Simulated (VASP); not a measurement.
# KTaO3 in VASP: notebook

The runs below take KTaO3 through single point, with r2SCAN.

Program: VASP 6.6.1. These are calculated values, not measurements. Logs are shortened: lines on timing, memory, paths and dates and some standing lists are left out, and cuts for length are marked.

## 1. The cell of the first run

Symmetry: P4mm, No. 99, tetragonal system. Conventional cell: a = 3.990 Å, b = 3.990 Å, c = 3.990 Å, α = 90.00°, β = 90.00°, γ = 90.00°. Within 3.7 Å of K (site symmetry 4mm) lie 12 O at 2.81 to 2.84 Å and 8 Ta at 3.44 to 3.47 Å. Ta (site symmetry 4mm) has 6 O at 2.00 Å within 2.6 Å. Within 2.6 Å of O (site symmetry 4mm) lie 2 Ta at 2.00 Å. Within 2.6 Å of O (site symmetry 2mm) lie 2 Ta at 2.00 Å.

## 2. Single point, r2SCAN (atom 1 (K) moved 0.02 Å along x)

Input file POSCAR:

```
KTaO3
1.0
    3.9901692040      0.0000000000      0.0000000000
    0.0000000000      3.9901692040      0.0000000000
    0.0000000000      0.0000000000      3.9901692040
K Ta O
1 1 3
Direct
    0.0050123188      0.0000000000      0.0000000000
    0.5000000000      0.5000000000      0.5000000000
    0.0000000000      0.5000000000      0.5000000000
    0.5000000000      0.5000000000      0.0000000000
    0.5000000000      0.0000000000      0.5000000000
```

Input file INCAR.step1:

```
SYSTEM = KTaO3
PREC = Accurate
ENCUT = 520
ISMEAR = 0
SIGMA = 0.05
LREAL = .False.
LASPH = .True.
NELM = 60
NBANDS = 27
GGA = PE
ALGO = Normal
EDIFF = 1E-4
LWAVE = .True.
LCHARG = .False.
```

Input file INCAR.step2:

```
SYSTEM = KTaO3
PREC = Accurate
ENCUT = 520
EDIFF = 1E-6
ISMEAR = 0
SIGMA = 0.05
LREAL = .False.
LASPH = .True.
NELM = 60
ALGO = Normal
ISIF = 2
LWAVE = .False.
LCHARG = .False.
METAGGA = R2SCAN
LMIXTAU = .True.
NBANDS = 27
ISTART = 1
```

Input file KPOINTS:

```
regular mesh
0
Gamma
  6 6 6
  0 0 0
```

Potentials or basis: VASP PAW PBE potentials, release 64 (K_sv, Ta_pv, O).

On the command line:

```bash
$ cat potpaw_PBE.64/K_sv/POTCAR potpaw_PBE.64/Ta_pv/POTCAR potpaw_PBE.64/O/POTCAR > POTCAR
$ cp INCAR.step1 INCAR
$ mpirun -np 1 vasp_std > vasp.out
$ cp INCAR.step2 INCAR
$ mpirun -np 1 vasp_std > vasp.out
```

OUTCAR:

```text
SYSTEM = KTaO3
   PREC = Accurate
   ENCUT = 520
   EDIFF = 1E-6
   ISMEAR = 0
   LREAL = .False.
   LASPH = .True.
   NELM = 60
   ISIF = 2
   METAGGA = R2SCAN
   ISTART = 1

 ion  position               nearest neighbor table
   1  0.005  0.000  0.000-   4 2.81   5 2.81   5 2.81   4 2.81   3 2.82   3 2.82   3 2.82   3 2.82
                             4 2.84   5 2.84   5 2.84   4 2.84   2 3.44   2 3.44   2 3.44   2 3.44
   2  0.500  0.500  0.500-   3 2.00   4 2.00   5 2.00   4 2.00   5 2.00   3 2.00   1 3.44   1 3.44
                             1 3.44   1 3.44   1 3.47   1 3.47   1 3.47   1 3.47
   3  0.000  0.500  0.500-   2 2.00   2 2.00   1 2.82   1 2.82   1 2.82   1 2.82
   4  0.500  0.500  0.000-   2 2.00   2 2.00   1 2.81   1 2.81   1 2.84   1 2.84
   5  0.500  0.000  0.500-   2 2.00   2 2.00   1 2.81   1 2.81   1 2.84   1 2.84

  LATTYP: Found a simple cubic cell.
 ALAT       =     3.9901692040

  Lattice vectors:

 A1 = (   3.9901692040,   0.0000000000,   0.0000000000)
 A2 = (   0.0000000000,   3.9901692040,   0.0000000000)
 A3 = (   0.0000000000,   0.0000000000,   3.9901692040)

Analysis of symmetry for initial positions (statically):
=====================================================================
 Subroutine PRICEL returns:
 Original cell was already a primitive cell.

 Routine SETGRP: Setting up the symmetry group for a
 simple cubic supercell.

 Subroutine GETGRP returns: Found  8 space group operations
 (whereof  8 operations were pure point group operations)
 out of a pool of 48 trial point group operations.

The static configuration has the point symmetry C_4v.

Analysis of symmetry for dynamics (positions and initial velocities):
=====================================================================
 Subroutine PRICEL returns:
 Original cell was already a primitive cell.

 Routine SETGRP: Setting up the symmetry group for a
 simple cubic supercell.

 Subroutine GETGRP returns: Found  8 space group operations
 (whereof  8 operations were pure point group operations)
 out of a pool of 48 trial point group operations.

The dynamic configuration has the point symmetry C_4v.

 Subroutine INISYM returns: Found  8 space group operations
 (whereof  8 operations are pure point group operations),
 and found     1 'primitive' translations

----------------------------------------------------------------------------------------

                                     Primitive cell

  volume of cell :      63.5293

  direct lattice vectors                    reciprocal lattice vectors
     3.990169204  0.000000000  0.000000000     0.250615939  0.000000000  0.000000000
     0.000000000  3.990169204  0.000000000     0.000000000  0.250615939  0.000000000
     0.000000000  0.000000000  3.990169204     0.000000000  0.000000000  0.250615939

  length of vectors
     3.990169204  3.990169204  3.990169204     0.250615939  0.250615939  0.250615939

  position of ions in fractional coordinates (direct lattice)
     0.005012319  0.000000000  0.000000000
     0.500000000  0.500000000  0.500000000
     0.000000000  0.500000000  0.500000000
     0.500000000  0.500000000  0.000000000
     0.500000000  0.000000000  0.500000000

  ion indices of the primitive-cell ions
   primitive index   ion index
                 1           1
                 2           2
                 3           3
                 4           4
                 5           5

----------------------------------------------------------------------------------------

 KPOINTS: regular mesh

Automatic generation of k-mesh.
 Grid dimensions read from file:
 generate k-points for:    6    6    6

 Generating k-lattice:

  Cartesian coordinates                     Fractional coordinates (reciprocal lattice)
     0.041769323  0.000000000  0.000000000     0.166666667  0.000000000  0.000000000
     0.000000000  0.041769323  0.000000000     0.000000000  0.166666667  0.000000000
     0.000000000  0.000000000  0.041769323     0.000000000  0.000000000  0.166666667

  Length of vectors
     0.041769323  0.041769323  0.041769323

  Shift w.r.t. Gamma in fractional coordinates (k-lattice)
     0.000000000  0.000000000  0.000000000

 Subroutine IBZKPT returns following result:
 ===========================================

 Found     40 irreducible k-points:

 Following reciprocal coordinates:
            Coordinates               Weight
  0.000000  0.000000  0.000000      1.000000
  0.166667  0.000000  0.000000      2.000000
  0.000000  0.166667  0.000000      4.000000
  0.333333  0.000000  0.000000      2.000000
  0.000000  0.333333  0.000000      4.000000
  0.500000  0.000000  0.000000      1.000000
[... 16 lines left out ...]
  0.166667  0.166667  0.166667      8.000000
  0.333333  0.166667  0.166667      8.000000
 [... further k-points ...]
   k-points           NKPTS =     40   k-points in BZ     NKDIM =     40   number of bands    NBANDS=     27
   number of dos      NEDOS =    301   number of ions     NIONS =      5
   total plane-waves  NPLWV =  27000
   dimension x,y,z NGX =    30 NGY =   30 NGZ =   30
   dimension x,y,z NGXF=    60 NGYF=   60 NGZF=   60
   ions per type =               1   1   3
   NGX,Y,Z   is equivalent  to a cutoff of  12.50, 12.50, 12.50 a.u.
   NGXF,Y,Z  is equivalent  to a cutoff of  25.00, 25.00, 25.00 a.u.
 SYSTEM =  KTaO3
   PREC   = accura    normal or accurate (medium, high low for compatibility)
   ISTART =      1    job   : 0-new  1-cont  2-samecut
   ICHARG =      0    charge: 1-file 2-atom 10-const
   ISPIN  =      1    spin polarized calculation?
   LNONCOLLINEAR =      F non collinear calculations
   LSORBIT =      F    spin-orbit coupling
   LASPH  =      T    aspherical Exc in radial PAW
   ENCUT  =  520.0 eV  38.22 Ry    6.18 a.u.   7.42  7.42  7.42*2*pi/ulx,y,z
   NELM   =     60;   NELMIN=  2; NELMDL=  0     # of ELM steps
   EDIFF  = 0.1E-05   stopping-criterion for ELM
   LREAL  =      F    real-space projection
   EDIFFG = 0.1E-04   stopping-criterion for IOM
   NSW    =      0    number of steps for IOM
   IBRION =     -1    ionic relax: 0-MD 1-quasi-New 2-CG
   NFREE  =      0    steps in history (QN), initial steepest desc. (CG)
   ISIF   =      2    stress and relaxation
   ISYM   =      2    0-nonsym 1-usesym 2-fastsym
   POTIM  = 0.5000    time-step for ionic-motion
   TEBEG  =    0.0;   TEEND  =   0.0 temperature during run
   PSTRESS=    0.0 pullay stress
   NELECT =      38.0000    total number of electrons
   NUPDOWN=      -1.0000    fix difference up-down
   EMIN   =  10.00;   EMAX   =-10.00  energy-range for DOS
   EFERMI =   0.00;   METHOD = LEGACY
   ISMEAR =     0;   SIGMA  =   0.05  broadening in eV -4-tet -1-fermi 0-gaus
   EFERMI_NEDOS =   21; number of points for ismear=-14 and -15
   IALGO  =     38    algorithm
   IMIX   =      4    mixing-type and parameters
     AMIX     =   0.40;   BMIX     =  1.00
     AMIX_MAG =   1.60;   BMIX_MAG =  1.00
  volume/ion in A,a.u.               =      12.71        85.74
  Fermi-wavevector in a.u.,A,eV,Ry     =   1.379361  2.606615 25.886958  1.902638
  Thomas-Fermi vector in A             =   2.504338
   LORBIT       =      0    0 simple, 1 ext, 2 COOP (PROOUT), +10 PAW based schemes
   METAGGA = R2SCAN    functional components
   LHFCALC =     F    Hartree Fock is set to
   AEXX    =    0.0000 exact exchange contribution
   IVDW    =     0    specifies the selected vdW correction
   LEPSILON=     F    determine dielectric tensor
   LRPA    =     F    only Hartree local field effects (RPA)
 non-spin polarized calculation
 Gauss-broadening in eV      SIGMA  =   0.05
  energy-cutoff  :      520.00
  volume of cell :       63.53
 maximum number of plane-waves:      1743
 NGX is ok and might be reduce to    30

 number of electron      37.9999977 magnetization

 Free energy of the ion-electron system (eV)
  ---------------------------------------------------
  ext. energy  EPLUGINS =         0.00000000
  ---------------------------------------------------
  free energy    TOTEN  =       -87.16160405 eV

  energy without entropy =      -87.16160405  energy(sigma->0) =      -87.16160405

 E-fermi :   1.7033     XC(G=0): -11.5494

 val. band max:        1.4101153162   @ k =   0.5000   0.5000   0.5000
 cond. band min:       4.0043799341   @ k =   0.0000   0.0000   0.0000
 fundamental gap:      2.5942646179
 Fermi energy:         1.7033308388

 k-point     1 :       0.0000    0.0000    0.0000
  band No.  band energies     occupation
      1     -33.8764      2.00000
      2     -33.8763      2.00000
      3     -33.8763      2.00000
      4     -27.0407      2.00000
      5     -17.1367      2.00000
      6     -16.4688      2.00000
[... 19 lines left out ...]
     26      10.0436      0.00000
     27      10.0438      0.00000

 k-point     2 :       0.1667    0.0000    0.0000
  band No.  band energies     occupation
      1     -33.9016      2.00000
      2     -33.8755      2.00000
      3     -33.8755      2.00000
      4     -27.0339      2.00000
      5     -17.0673      2.00000
      6     -16.4632      2.00000
[... 19 lines left out ...]
     26      10.3977      0.00000
     27      10.4595      0.00000

 k-point     3 :       0.0000    0.1667    0.0000
  band No.  band energies     occupation
      1     -33.9017      2.00000
      2     -33.8755      2.00000
      3     -33.8754      2.00000
      4     -27.0339      2.00000
      5     -17.0672      2.00000
      6     -16.4632      2.00000
[... 19 lines left out ...]
     26      10.3974      0.00000
     27      10.4594      0.00000

 k-point     4 :       0.3333    0.0000    0.0000
  band No.  band energies     occupation
      1     -33.9517      2.00000
      2     -33.8737      2.00000
      3     -33.8737      2.00000
      4     -27.0203      2.00000
      5     -17.0285      2.00000
      6     -16.4525      2.00000
[... 19 lines left out ...]
     26      11.1494      0.00000
     27      12.0091      0.00000
[... 516 lines left out ...]
      4     -26.9997      2.00000
      5     -16.6894      2.00000
      6     -15.5918      2.00000
[... 19 lines left out ...]
     26      14.0386      0.00000
     27      14.0388      0.00000

 k-point    23 :       0.1667    0.1667    0.1667
  band No.  band energies     occupation
      1     -33.9003      2.00000
      2     -33.8996      2.00000
      3     -33.8995      2.00000
      4     -27.0226      2.00000
      5     -16.8291      2.00000
      6     -16.2601      2.00000
[... 19 lines left out ...]
     26      11.0843      0.00000
     27      11.0849      0.00000

 k-point    24 :       0.3333    0.1667    0.1667
  band No.  band energies     occupation
      1     -33.9496      2.00000
      2     -33.8982      2.00000
      3     -33.8977      2.00000
      4     -27.0119      2.00000
      5     -16.7112      2.00000
      6     -16.2441      2.00000
[... 19 lines left out ...]
     26      11.6920      0.00000
     27      12.3252      0.00000

 [... further k-points ...]
[... 5 lines left out ...]
  --------------------------------------------------------------------------------------
  -------------------------------------------------------------------------------------
  Total        0.3686943      0.3703785      0.3703785     -0.0000000      0.0000000      0.0000000
  in kB        9.2982893      9.3407640      9.3407640     -0.0000000      0.0000000      0.0000000
  external PRESSURE =       9.3266057 kB  Pullay stress =       0.0000000 kB

 VOLUME and BASIS-vectors are now :
 -----------------------------------------------------------------------------
  energy-cutoff  :      520.00
  volume of cell :       63.53
      direct lattice vectors                 reciprocal lattice vectors
     3.990169204  0.000000000  0.000000000     0.250615939  0.000000000  0.000000000
     0.000000000  3.990169204  0.000000000     0.000000000  0.250615939  0.000000000
     0.000000000  0.000000000  3.990169204     0.000000000  0.000000000  0.250615939

 POSITION                                       TOTAL-FORCE (eV/Angst)
 -----------------------------------------------------------------------------------
      0.02000      0.00000      0.00000        -0.090202     -0.000000      0.000000
      1.99508      1.99508      1.99508         0.050809      0.000000     -0.000000
      0.00000      1.99508      1.99508         0.016550      0.000000     -0.000000
      1.99508      1.99508      0.00000         0.011421      0.000000     -0.000000
      1.99508      0.00000      1.99508         0.011421      0.000000     -0.000000
 -----------------------------------------------------------------------------------
    total drift:                               -0.005007      0.000000      0.000000

  FREE ENERGIE OF THE ION-ELECTRON SYSTEM (eV)
  ---------------------------------------------------
  free  energy   TOTEN  =       -87.1616040464 eV

  energy  without entropy=      -87.1616040464  energy(sigma->0) =      -87.16160405
```

Run time: 2.7 min. Hardware: 1 thread of Intel Xeon Platinum 8488C (Sapphire Rapids), shared host; peak memory 0.21 GiB.

Results:

- Free energy: -87.1616 eV
- Pressure: 0.9 GPa
- Largest force: 0.090 eV/Å
- Band gap on the k mesh: 2.59 eV (least direct gap 3.25 eV)

Forces in eV/Å, atoms in the order of the input:
```
K   -0.090  0.000  0.000
Ta   0.051  0.000  0.000
O    0.017  0.000  0.000
O    0.011  0.000  0.000
O    0.011  0.000  0.000
```

Caveat: the cell differs from its parent crystal (atom 1 (K) moved 0.02 Å along x); the PAW data sets were made with another functional, which shifts forces and pressure a little; spin-orbit coupling is left out, which moves the levels of the heavy elements.

## 3. Single point, r2SCAN

This run uses another cell than the first one, of 12.96 Å³/atom.

Input file POSCAR:

```
KTaO3
1.0
    3.9901692040      0.0000000000      0.0000000000
    0.0000000000      4.0699725881      0.0000000000
    0.0000000000      0.0000000000      3.9901692040
K Ta O
1 1 3
Direct
    0.0000000000      0.0000000000      0.0000000000
    0.5000000000      0.5000000000      0.5000000000
    0.0000000000      0.5000000000      0.5000000000
    0.5000000000      0.5000000000      0.0000000000
    0.5000000000      0.0000000000      0.5000000000
```

Input file INCAR.step1:

```
PREC = Accurate
ENCUT = 520
ISMEAR = 0
SIGMA = 0.05
LREAL = False
LASPH = True
NELM = 100
NBANDS = 27
GGA = PE
ALGO = Normal
EDIFF = 1E-4
LWAVE = True
LCHARG = False
```

Input file INCAR.step2:

```
PREC = Accurate
ENCUT = 520
EDIFF = 1E-6
ISMEAR = 0
SIGMA = 0.05
LREAL = False
LASPH = True
NELM = 100
ALGO = Normal
ISIF = 2
LWAVE = False
LCHARG = False
METAGGA = R2SCAN
LMIXTAU = True
NBANDS = 27
ISTART = 1
```

Input file KPOINTS:

```
Automatic mesh
0
Gamma
  6 6 6
```

Potentials or basis: VASP PAW PBE potentials, release 64 (K_sv, Ta_pv, O).

On the command line:

```bash
$ cat potpaw_PBE.64/K_sv/POTCAR potpaw_PBE.64/Ta_pv/POTCAR potpaw_PBE.64/O/POTCAR > POTCAR
$ cp INCAR.step1 INCAR
$ mpirun -np 1 vasp_std > vasp.out
$ cp INCAR.step2 INCAR
$ mpirun -np 1 vasp_std > vasp.out
```

Wall time 2.8 min (1 thread of Intel Xeon Platinum 8488C (Sapphire Rapids), shared host); peak memory 0.21 GiB.

It converged, with:

| Quantity | Value |
| --- | --- |
| Free energy | -87.1367 eV |
| Pressure | -3.0 GPa |
| Band gap on the k mesh | 2.52 eV (least direct gap 3.18 eV) |

Stress tensor (GPa, compression positive):
```
-0.71  0.00  0.00
 0.00 -7.55  0.00
 0.00  0.00 -0.71
```

Levels at points of the mesh, in eV from the valence-band top:
| k point | band 16 | band 17 | band 18 | band 19 | band 20 | band 21 | band 22 | band 23 |
| --- | --- | --- | --- | --- | --- | --- | --- | --- |
| (0.00, 0.00, 0.00) | -1.04 | -0.68 | -0.66 | -0.66 | 2.52 | 2.52 | 2.55 | 6.59 |
| (0.50, 0.00, 0.00) | -2.10 | -1.47 | -0.90 | -0.85 | 2.67 | 5.36 | 5.36 | 6.73 |
| (0.00, 0.50, 0.00) | -2.19 | -1.54 | -0.93 | -0.93 | 2.68 | 5.10 | 5.10 | 6.99 |
| (0.50, 0.50, 0.00) | -1.80 | -1.53 | -1.52 | -0.04 | 5.14 | 5.39 | 6.53 | 7.97 |
| (0.50, 0.00, 0.50) | -1.76 | -1.31 | -1.31 | -0.07 | 5.40 | 5.40 | 6.71 | 7.50 |
| (0.50, 0.50, 0.50) | -3.84 | -0.04 | 0.00 | 0.00 | 6.65 | 6.65 | 6.82 | 9.54 |

Caveat: the stress differs along the axes, from -8 to -1 GPa; the PAW data sets were made with another functional, which shifts forces and pressure a little; spin-orbit coupling is left out, which moves the levels of the heavy elements. A k mesh can miss the band edges.
